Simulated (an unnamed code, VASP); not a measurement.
**TePb: VASP beside the unnamed code**

```xyz
8
Lattice="5.4751 0.0000 0.0000 -2.7376 4.7416 0.0000 0.0000 0.0000 13.1427" Properties=species:S:1:pos:R:3 pbc="T T T"
Pb    0.0000    0.0000   -0.3373
Pb    0.0000    3.1611    3.0171
Pb    0.0000    0.0000    6.2341
Pb    2.7376    1.5805    9.5885
Te    0.0000    0.0000    2.7588
Te    0.0000    3.1611    6.0612
Te    0.0000    0.0000    9.3302
Te    2.7376    1.5805   12.6326
```

Alike in both runs: task single point; functional PBE; k mesh 6 × 6 × 2; no spin polarisation.

```csv
,VASP,unnamed code
version,VASP 6.6.1,unnamed code
potentials or method,"VASP PAW PBE potentials, release 64 (Pb_d, Te)","plane waves, PAW"
plane-wave cutoff (eV),500,420
occupations,"gaussian, width 0.01 eV",fixed
valence electrons in the cell,80,120
```

|  | VASP | unnamed code | unnamed code less VASP |
| --- | --- | --- | --- |
| gap on the k mesh at the Fermi level (eV) | 1.19 | 1.19 | +0.003 |
| pressure (GPa) | 0.9 | 0.9 | +0.02 |
| rms of the force components (eV/Å) | 0.052 | 0.051 | -0.0016 |

Atom by atom the forces differ by 0.002 eV/Å (rms over components). VASP's potentials hold 80 valence electrons a cell and the unnamed code's 120, so a difference there can come from the potentials and not from the codes.

Spin-orbit coupling is off throughout.

Run times:

|  | VASP | unnamed code |
| --- | --- | --- |
| wall time | not given | 14 s |
| run on | 1 core | 2 threads |
| processor | virtual AMD Turin | Arm Neoverse V1 |
| launch command | `mpirun -np 1 vasp_std > vasp.out` | `dft run input.yaml --threads 2 --pin off --max-ram 3686MiB --backend cpu --events-out ev --progress --plain --runs-dir out` |

Each time is that of a single run on a host shared with other jobs, which can slow it. A run may also have computed things that aren't shown. The unnamed code was a development build.
